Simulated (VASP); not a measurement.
A run of VASP 6.6.1 is set up as follows.

File INCAR:

```
ALGO = Normal
EDIFF = 1E-6
ENCUT = 520
GGA = CA
ISIF = 2
ISMEAR = -1
LASPH = True
LCHARG = False
LREAL = False
LWAVE = False
NBANDS = 18
NELM = 60
PREC = Accurate
SIGMA = 0.1
```

The input KPOINTS:

```
k-points
0
Gamma
  6 6 2
```

POSCAR

```
Al3Cu
1.0
    2.8297700000     -0.0172600000     -0.0083500000
   -0.0172600000      2.8114300000     -0.0392100000
   -0.0225700000     -0.1060300000      7.4778700000
Al Cu
3 1
Direct
    0.9728900000      0.0030600000      0.4956600000
    0.4594544348      0.4812649589      0.2103664972
    0.4852600000      0.4662400000      0.7828800000
    0.9996200000      0.9721600000      0.9988500000
```

Potentials or basis: VASP PAW LDA potentials, release 64 (Al, Cu).

Run with:

```console
$ cat potpaw_LDA.64/Al/POTCAR potpaw_LDA.64/Cu/POTCAR > POTCAR
$ mpirun -np 1 vasp_std > vasp.out
```

Problem. What does it give for the pressure?

Solution. -3.1 GPa.

Problem. Estimate the band gap on the k mesh.

Solution. Zero (band 10 reaches 12.72 eV, above the bottom of band 11 at 5.92 eV).

Problem. What does it give for the largest force?

Solution. 0.519 eV/Å.

Forces in eV/Å, atoms in the order of the input:
```
Al  -0.024 -0.050  0.001
Al   0.301  0.073  0.417
Al   0.036  0.005 -0.263
Cu  -0.313 -0.028 -0.155
```

Caveat: the k points lie up to 0.42 Å⁻¹ apart.

Cost: the LDA single point behind this (4 atoms in its input) took 68 s of wall time on one MPI rank of AMD EPYC 7R13. The host was shared with other jobs.
